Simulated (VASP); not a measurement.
# Cr2Pd (Fm-3m) in VASP: a series of runs

Runs on Cr2Pd. Level: PBE. Tasks: single point, relaxation of cell and atoms.

Everything below comes from runs of VASP 6.6.1. Logs are shortened: lines on timing, memory, paths and dates and some standing lists are left out, and cuts for length are marked.

### Step 1. The cell of the first run

Symmetry: Fm-3m, No. 225, cubic system. Conventional cell: a = 5.734 Å, b = 5.734 Å, c = 5.734 Å, α = 90.00°, β = 90.00°, γ = 90.00°. Cr (site symmetry -43m) has 4 Pd at 2.48 Å and 6 Cr at 2.87 Å within 3.3 Å. Within 3.3 Å of Pd (site symmetry m-3m) lie 8 Cr at 2.48 Å.

### Step 2. Single point, PBE

Input file INCAR:

```
ALGO = Normal ; EDIFF = 1E-6
ENCUT = 520 ; GGA = PE
ISIF = 2 ; ISMEAR = 0
LASPH = T ; LCHARG = T
LELF = T ; LREAL = F
LVHAR = T ; LWAVE = F
NBANDS = 24 ; NELM = 100
PREC = Accurate ; SIGMA = 0.1
```

Input file KPOINTS:

```
k-points
0
Gamma
  6 6 6
```

Input file POSCAR:

```
Cr2Pd
1.0
    0.0000000000      2.8670378199      2.8670378199
    2.8670378199      0.0000000000      2.8670378199
    2.8670378199      2.8670378199      0.0000000000
Cr Pd
2 1
Direct
    0.2500000000      0.2500000000      0.2500000000
    0.7500000000      0.7500000000      0.7500000000
    0.0000000000      0.0000000000      0.0000000000
```

Potentials or basis: VASP PAW PBE potentials, release 64 (Cr_pv, Pd).

On the command line:

```console
cat potpaw_PBE.64/Cr_pv/POTCAR potpaw_PBE.64/Pd/POTCAR > POTCAR
mpirun -np 1 vasp_std > vasp.out
```

OUTCAR:

```text
EDIFF = 1E-6
   ENCUT = 520
   GGA = PE
   ISIF = 2
   ISMEAR = 0
   LASPH = T
   LREAL = F
   NELM = 100
   PREC = Accurate

 ion  position               nearest neighbor table
   1  0.250  0.250  0.250-   3 2.48   3 2.48   3 2.48   3 2.48   2 2.87   2 2.87   2 2.87   2 2.87
                             2 2.87   2 2.87
   2  0.750  0.750  0.750-   3 2.48   3 2.48   3 2.48   3 2.48   1 2.87   1 2.87   1 2.87   1 2.87
                             1 2.87   1 2.87
   3  0.000  0.000  0.000-   2 2.48   2 2.48   2 2.48   1 2.48   2 2.48   1 2.48   1 2.48   1 2.48

  LATTYP: Found a face centered cubic cell.
 ALAT       =     5.7340756398

  Lattice vectors:

 A1 = (   0.0000000000,   2.8670378199,   2.8670378199)
 A2 = (   2.8670378199,   0.0000000000,   2.8670378199)
 A3 = (   2.8670378199,   2.8670378199,   0.0000000000)

Analysis of symmetry for initial positions (statically):
=====================================================================
 Subroutine PRICEL returns:
 Original cell was already a primitive cell.

 Routine SETGRP: Setting up the symmetry group for a
 face centered cubic supercell.

 Subroutine GETGRP returns: Found 48 space group operations
 (whereof 48 operations were pure point group operations)
 out of a pool of 48 trial point group operations.

The static configuration has the point symmetry O_h .

Analysis of symmetry for dynamics (positions and initial velocities):
=====================================================================
 Subroutine PRICEL returns:
 Original cell was already a primitive cell.

 Routine SETGRP: Setting up the symmetry group for a
 face centered cubic supercell.

 Subroutine GETGRP returns: Found 48 space group operations
 (whereof 48 operations were pure point group operations)
 out of a pool of 48 trial point group operations.

The dynamic configuration has the point symmetry O_h .

 Subroutine INISYM returns: Found 48 space group operations
 (whereof 48 operations are pure point group operations),
 and found     1 'primitive' translations

----------------------------------------------------------------------------------------

                                     Primitive cell

  volume of cell :      47.1336

  direct lattice vectors                    reciprocal lattice vectors
     0.000000000  2.867037820  2.867037820    -0.174396025  0.174396025  0.174396025
     2.867037820  0.000000000  2.867037820     0.174396025 -0.174396025  0.174396025
     2.867037820  2.867037820  0.000000000     0.174396025  0.174396025 -0.174396025

  length of vectors
     4.054603769  4.054603769  4.054603769     0.302062776  0.302062776  0.302062776

  position of ions in fractional coordinates (direct lattice)
     0.250000000  0.250000000  0.250000000
     0.750000000  0.750000000  0.750000000
     0.000000000  0.000000000  0.000000000

  ion indices of the primitive-cell ions
   primitive index   ion index
                 1           1
                 2           2
                 3           3

----------------------------------------------------------------------------------------

 KPOINTS: k-points

Automatic generation of k-mesh.
 Grid dimensions read from file:
 generate k-points for:    6    6    6

 Generating k-lattice:

  Cartesian coordinates                     Fractional coordinates (reciprocal lattice)
    -0.029066004  0.029066004  0.029066004     0.166666667  0.000000000  0.000000000
     0.029066004 -0.029066004  0.029066004     0.000000000  0.166666667  0.000000000
     0.029066004  0.029066004 -0.029066004     0.000000000  0.000000000  0.166666667

  Length of vectors
     0.050343796  0.050343796  0.050343796

  Shift w.r.t. Gamma in fractional coordinates (k-lattice)
     0.000000000  0.000000000  0.000000000

 Subroutine IBZKPT returns following result:
 ===========================================

 Found     16 irreducible k-points:

 Following reciprocal coordinates:
            Coordinates               Weight
  0.000000  0.000000  0.000000      1.000000
  0.166667  0.000000  0.000000      8.000000
  0.333333  0.000000  0.000000      8.000000
  0.500000  0.000000  0.000000      4.000000
  0.166667  0.166667  0.000000      6.000000
  0.333333  0.166667  0.000000     24.000000
[... 8 lines left out ...]
 -0.333333  0.333333  0.166667     24.000000
 -0.333333  0.500000  0.166667     12.000000
   k-points           NKPTS =     16   k-points in BZ     NKDIM =     16   number of bands    NBANDS=     24
   number of dos      NEDOS =    301   number of ions     NIONS =      3
   total plane-waves  NPLWV =  27000
   dimension x,y,z NGX =    30 NGY =   30 NGZ =   30
   dimension x,y,z NGXF=    60 NGYF=   60 NGZF=   60
   ions per type =               2   1
   NGX,Y,Z   is equivalent  to a cutoff of  12.30, 12.30, 12.30 a.u.
   NGXF,Y,Z  is equivalent  to a cutoff of  24.60, 24.60, 24.60 a.u.
 SYSTEM =  unknown system
   PREC   = accura    normal or accurate (medium, high low for compatibility)
[... 38 lines left out ...]
   LRPA    =     F    only Hartree local field effects (RPA)
 non-spin polarized calculation
 Gauss-broadening in eV      SIGMA  =   0.10
  energy-cutoff  :      520.00
  volume of cell :       47.13
 maximum number of plane-waves:      1303
   NGX = 15   NGY = 15   NGZ = 15

 number of electron      34.0000015 magnetization

 Free energy of the ion-electron system (eV)
  ---------------------------------------------------
  ext. energy  EPLUGINS =         0.00000000
  ---------------------------------------------------
  free energy    TOTEN  =       -20.80321054 eV

  energy without entropy =      -20.77059314  energy(sigma->0) =      -20.78690184

 E-fermi :   8.1896     XC(G=0): -12.0560

 val. band max:        8.1604015662   @ k =   0.5000   0.3333   0.0000
 cond. band min:       8.2024890054   @ k =  -0.1667   0.1667   0.0000
 fundamental gap:      0.0420874392
 Fermi energy:         8.1895848408

 k-point     1 :       0.0000    0.0000    0.0000
  band No.  band energies     occupation
      1     -34.9541      2.00000
      2     -34.9541      2.00000
      3     -34.9541      2.00000
      4     -34.8293      2.00000
      5     -34.8293      2.00000
      6     -34.8293      2.00000
[... 16 lines left out ...]
     23      15.4499      0.00000
     24      15.4565      0.00000

 k-point     2 :       0.1667    0.0000    0.0000
  band No.  band energies     occupation
      1     -34.9458      2.00000
      2     -34.9458      2.00000
      3     -34.9451      2.00000
      4     -34.8402      2.00000
      5     -34.8377      2.00000
      6     -34.8377      2.00000
[... 16 lines left out ...]
     23      14.4310      0.00000
     24      15.4516      0.00000

 k-point     3 :       0.3333    0.0000    0.0000
  band No.  band energies     occupation
      1     -34.9230      2.00000
      2     -34.9230      2.00000
      3     -34.9227      2.00000
      4     -34.8660      2.00000
      5     -34.8605      2.00000
      6     -34.8605      2.00000
[... 16 lines left out ...]
     23      11.3091      0.00000
     24      15.4509      0.00000

 k-point     4 :       0.5000    0.0000    0.0000
  band No.  band energies     occupation
      1     -34.8971      2.00000
      2     -34.8946      2.00000
      3     -34.8946      2.00000
      4     -34.8932      2.00000
      5     -34.8890      2.00000
      6     -34.8890      2.00000
[... 16 lines left out ...]
     23       9.9144      0.00000
     24      15.4505      0.00000

 k-point     5 :       0.1667    0.1667    0.0000
  band No.  band energies     occupation
      1     -34.9562      2.00000
      2     -34.9562      2.00000
      3     -34.9176      2.00000
      4     -34.8685      2.00000
      5     -34.8272      2.00000
      6     -34.8272      2.00000
[... 235 lines left out ...]
 k-point    14 :       0.5000    0.3333    0.1667
  band No.  band energies     occupation
      1     -34.9649      2.00000
      2     -34.9415      2.00000
      3     -34.9246      2.00000
      4     -34.8592      2.00000
      5     -34.8470      2.00000
      6     -34.8197      2.00000
[... 16 lines left out ...]
     23      11.4047      0.00000
     24      11.8169      0.00000

 k-point    15 :      -0.3333    0.3333    0.1667
  band No.  band energies     occupation
      1     -34.9650      2.00000
      2     -34.9602      2.00000
      3     -34.8926      2.00000
      4     -34.8913      2.00000
      5     -34.8249      2.00000
      6     -34.8237      2.00000
[... 16 lines left out ...]
     23       9.7714      0.00000
     24      12.0388      0.00000

 k-point    16 :      -0.3333    0.5000    0.1667
  band No.  band energies     occupation
      1     -34.9798      2.00000
      2     -34.9671      2.00000
      3     -34.9269      2.00000
      4     -34.8563      2.00000
      5     -34.8174      2.00000
      6     -34.8102      2.00000
[... 16 lines left out ...]
     23       9.9282      0.00000
     24      10.9314      0.00000

------------------------ aborting loop because EDIFF is reached ----------------------------------------

  FORCE on cell =-STRESS in cart. coord.  units (eV):
  Direction    XX          YY          ZZ          XY          YZ          ZX
  --------------------------------------------------------------------------------------
  -------------------------------------------------------------------------------------
  Total       -0.0354976     -0.0354976     -0.0354976     -0.0000000     -0.0000000      0.0000000
  in kB       -1.2066442     -1.2066442     -1.2066442     -0.0000000     -0.0000000      0.0000000
  external PRESSURE =      -1.2066442 kB  Pullay stress =       0.0000000 kB

 VOLUME and BASIS-vectors are now :
 -----------------------------------------------------------------------------
  energy-cutoff  :      520.00
  volume of cell :       47.13
      direct lattice vectors                 reciprocal lattice vectors
     0.000000000  2.867037820  2.867037820    -0.174396025  0.174396025  0.174396025
     2.867037820  0.000000000  2.867037820     0.174396025 -0.174396025  0.174396025
     2.867037820  2.867037820  0.000000000     0.174396025  0.174396025 -0.174396025

 POSITION                                       TOTAL-FORCE (eV/Angst)
 -----------------------------------------------------------------------------------
      1.43352      1.43352      1.43352         0.000000      0.000000      0.000000
      4.30056      4.30056      4.30056        -0.000000     -0.000000     -0.000000
      0.00000      0.00000      0.00000         0.000000     -0.000000     -0.000000
 -----------------------------------------------------------------------------------
    total drift:                                0.000000     -0.000000      0.000000

  FREE ENERGIE OF THE ION-ELECTRON SYSTEM (eV)
  ---------------------------------------------------
  free  energy   TOTEN  =       -20.8032105380 eV

  energy  without entropy=      -20.7705931365  energy(sigma->0) =      -20.78690184
```

It took 10 s on 1 thread of Intel Xeon 6975P-C (Granite Rapids), shared host; peak memory 0.17 GiB.

What came out:

| Item | Value |
| --- | --- |
| Free energy | -20.8032 eV |
| Pressure | -0.1 GPa |
| Band gap on the k mesh | zero (bands 17 and 18 overlap by 0.40 eV) |

Caveat: the run has no spin polarisation. Spin polarisation is off, so any magnetic state and its effect on volume and gap are missing.

### Step 3. Relaxation of cell and atoms, PBE

This run uses another cell than the first one, of 12.30 Å³/atom.

Input file INCAR:

```
SYSTEM = Cr2Pd
PREC = Accurate
ENCUT = 600
EDIFF = 1E-7
ISMEAR = 0
SIGMA = 0.1
LREAL = .FALSE.
LASPH = .TRUE.
NELM = 80
ALGO = Normal
ISIF = 3
LWAVE = .FALSE.
LCHARG = .FALSE.
GGA = PE
IBRION = 2
NSW = 90
EDIFFG = -0.04
```

Input file KPOINTS:

```
Automatic mesh
0
G
  6 6 6
  0 0 0
```

Input file POSCAR:

```
Cr2Pd
1.0
    0.0000000000      2.6424109991      2.6424109991
    2.6424109991      0.0000000000      2.6424109991
    2.6424109991      2.6424109991      0.0000000000
Cr Pd
2 1
Direct
    0.2500000000      0.2500000000      0.2500000000
    0.7500000000      0.7500000000      0.7500000000
    0.0000000000      0.0000000000      0.0000000000
```

Potentials or basis: VASP PAW PBE potentials, release 64 (Cr_pv, Pd).

On the command line:

```console
cat potpaw_PBE.64/Cr_pv/POTCAR potpaw_PBE.64/Pd/POTCAR > POTCAR
mpirun -np 1 vasp_std > vasp.out
```

It took 57 s on 1 thread of Intel Xeon 6975P-C (Granite Rapids), shared host; peak memory 0.18 GiB.

Results (log left out):

```
Free energy                           : -20.7978 eV
Relaxed volume                        : 15.70 Å³/atom
Relaxed cell                          : a = 4.053 Å, b = 4.053 Å, c = 4.053 Å, α = 60.00°, β = 60.00°, γ = 60.00°
Space group after relaxing (to 0.1 Å) : Fm-3m (No. 225)
Energy gained by relaxing             : 575.4 meV/atom
Ionic steps                           : 5
Pressure after relaxing               : 0.0 GPa
Band gap on the k mesh                : zero (bands 17 and 18 overlap by 0.41 eV)
```

The path:
| step | energy change (eV) | largest force (eV/Å) | pressure (GPa) | volume (Å³) |
| --- | --- | --- | --- | --- |
| 1 | 0.0000 | 0.0000 | 67.69 | 36.90 |
| 2 | 1.2789 | 0.0000 | -25.39 | 72.19 |
| 3 | -1.7072 | 0.0000 | -4.30 | 48.46 |
| 4 | -1.7245 | 0.0000 | -1.34 | 47.50 |
| 5 | -1.7262 | 0.0000 | 0.03 | 47.09 |

Final structure:
```
Cr Pd
1.0
     0.00000    2.86613    2.86613
     2.86613    0.00000    2.86613
     2.86613    2.86613    0.00000
Cr Pd
2 1
Direct
  0.25000 0.25000 0.25000
  0.75000 0.75000 0.75000
  0.00000 0.00000 0.00000
```

Levels at points of the mesh, in eV from the Fermi level:
| k point | band 13 | band 14 | band 15 | band 16 | band 17 | band 18 | band 19 | band 20 | band 21 |
| --- | --- | --- | --- | --- | --- | --- | --- | --- | --- |
| (0.00, 0.00, 0.00) | -1.82 | -1.82 | -1.82 | -0.18 | -0.18 | 1.12 | 1.12 | 1.12 | 1.52 |
| (0.50, 0.00, 0.00) | -3.10 | -1.03 | -1.03 | -0.16 | -0.16 | 0.25 | 0.25 | 0.91 | 0.91 |
| (0.50, 0.50, 0.00) | -3.04 | -1.54 | -0.17 | -0.17 | 0.06 | 0.57 | 0.81 | 1.16 | 1.16 |

Caveat: the volume moved by over 15 % at a fixed basis, so the end points are rough; the run has no spin polarisation. Spin polarisation is off, so any magnetic state and its effect on volume and gap are missing.

### Step 4. Single point, PBE

This run uses another cell than the first one, of 15.75 Å³/atom.

Input file INCAR:

```
PREC = Accurate ; ENCUT = 520
EDIFF = 1E-6 ; ISMEAR = 0
SIGMA = 0.1 ; LREAL = False
LASPH = True ; NELM = 80
ALGO = Fast ; ISIF = 2
LWAVE = False ; LCHARG = False
GGA = PE ; NBANDS = 24
```

Input file KPOINTS:

```
regular mesh
0
Gamma
  14 14 14
```

Input file POSCAR:

```
Cr2Pd
1.0
    0.0000000000      2.8694459821      2.8694459821
    2.8694459821      0.0000000000      2.8694459821
    2.8694459821      2.8694459821      0.0000000000
Cr Pd
2 1
Direct
    0.2500000000      0.2500000000      0.2500000000
    0.7500000000      0.7500000000      0.7500000000
    0.0000000000      0.0000000000      0.0000000000
```

On the command line:

```console
cat potpaw_PBE.64/Cr_pv/POTCAR potpaw_PBE.64/Pd/POTCAR > POTCAR
mpirun -np 1 vasp_std > vasp.out
```

Run time: 64 s. Hardware: 1 thread of Intel Xeon 6975P-C (Granite Rapids), shared host; peak memory 0.24 GiB.

It converged, with:

| Quantity | Value |
| --- | --- |
| Free energy | -20.8016 eV |
| Pressure | 0.0 GPa |
| Band gap on the k mesh | zero (bands 17 and 18 overlap by 0.44 eV) |

Levels at points of the mesh, in eV from the Fermi level:
```tsv
k point	band 15	band 16	band 17	band 18	band 19	band 20
(0.00, 0.00, 0.00)	-1.84	-0.19	-0.19	1.10	1.10	1.10
(0.50, 0.00, 0.00)	-1.04	-0.18	-0.18	0.10	0.23	0.23
(0.50, 0.50, 0.00)	-0.19	-0.19	0.05	0.55	0.79	1.14
```

Caveat: the run has no spin polarisation.

### Step 5. Relaxation of cell and atoms, PBE

Input file INCAR:

```
SYSTEM = Cr2Pd
ALGO = Fast
EDIFF = 1E-6
EDIFFG = -0.01
ENCUT = 600
GGA = PE
IBRION = 2
ISIF = 3
ISMEAR = 0
LASPH = .TRUE.
LCHARG = .FALSE.
LREAL = .FALSE.
LWAVE = .FALSE.
NELM = 60
NSW = 100
PREC = Accurate
SIGMA = 0.1
```

Input file KPOINTS:

```
k-points
0
G
  14 14 14
  0 0 0
```

Input file POSCAR:

```
Cr2Pd
1.0
    0.0000000000      2.8670378199      2.8670378199
    2.8670378199      0.0000000000      2.8670378199
    2.8670378199      2.8670378199      0.0000000000
Cr Pd
2 1
Direct
    0.2500000000      0.2500000000      0.2500000000
    0.7500000000      0.7500000000      0.7500000000
    0.0000000000      0.0000000000      0.0000000000
```

On the command line:

```console
cat potpaw_PBE.64/Cr_pv/POTCAR potpaw_PBE.64/Pd/POTCAR > POTCAR
mpirun -np 1 vasp_std > vasp.out
```

It took 50 s on 1 thread of Intel Xeon 6975P-C (Granite Rapids), shared host; peak memory 0.27 GiB.

It converged, with:

* Free energy: -20.8011 eV
* Pressure after relaxing: 0.1 GPa
* Band gap on the k mesh: zero (bands 17 and 18 overlap by 0.44 eV)

Final structure:
```
CELL_PARAMETERS angstrom
0.00000 2.86704 2.86704
2.86704 0.00000 2.86704
2.86704 2.86704 0.00000
ATOMIC_POSITIONS crystal
Cr 0.25000 0.25000 0.25000
Cr 0.75000 0.75000 0.75000
Pd 0.00000 0.00000 0.00000
```

Levels at points of the mesh, in eV from the Fermi level:
```
           k point  band 14  band 15  band 16  band 17  band 18  band 19  band 20  band 21
(0.00, 0.00, 0.00)    -1.84    -1.84    -0.19    -0.19     1.10     1.10     1.10     1.50
(0.50, 0.00, 0.00)    -1.05    -1.05    -0.18    -0.18     0.10     0.23     0.23     0.89
(0.50, 0.50, 0.00)    -1.56    -0.19    -0.19     0.05     0.55     0.79     2.11     2.11
```

Caveat: the relaxation stopped at its first step, so nothing moved; the run has no spin polarisation. Spin polarisation is off, so any magnetic state and its effect on volume and gap are missing.

### Step 6. Summary

| task | cell | k mesh | cutoff (eV) | gap on the mesh (eV) | pressure (GPa) |
| --- | --- | --- | --- | --- | --- |
| single point | a = 4.055 Å, angles 60.0°, 3 atoms | 6 × 6 × 6 | 520 | none | -0.1 |
| relaxation of cell and atoms | relaxed from a = 3.737 Å, angles 60.0°, 3 atoms | 6 × 6 × 6 | 600 | none | 0.0 |
| single point | a = 4.058 Å, angles 60.0°, 3 atoms | 14 × 14 × 14 | 520 | none | 0.0 |
| relaxation of cell and atoms | relaxed from a = 4.055 Å, angles 60.0°, 3 atoms | 14 × 14 × 14 | 600 | none | 0.1 |

Alike in all rows: level PBE; potentials or basis VASP PAW PBE potentials, release 64 (Cr_pv, Pd); no spin polarisation; smearing gaussian 0.1 eV.

Caveats: the run has no spin polarisation; the volume moved by over 15 % at a fixed basis, so the end points are rough (at least some runs); the relaxation stopped at its first step, so nothing moved (at least some runs).

Total energies depend on the potentials used, so only differences within one code and one set of settings carry meaning.

The gap in the log of VASP goes by the Fermi energy; the results here count the filled bands.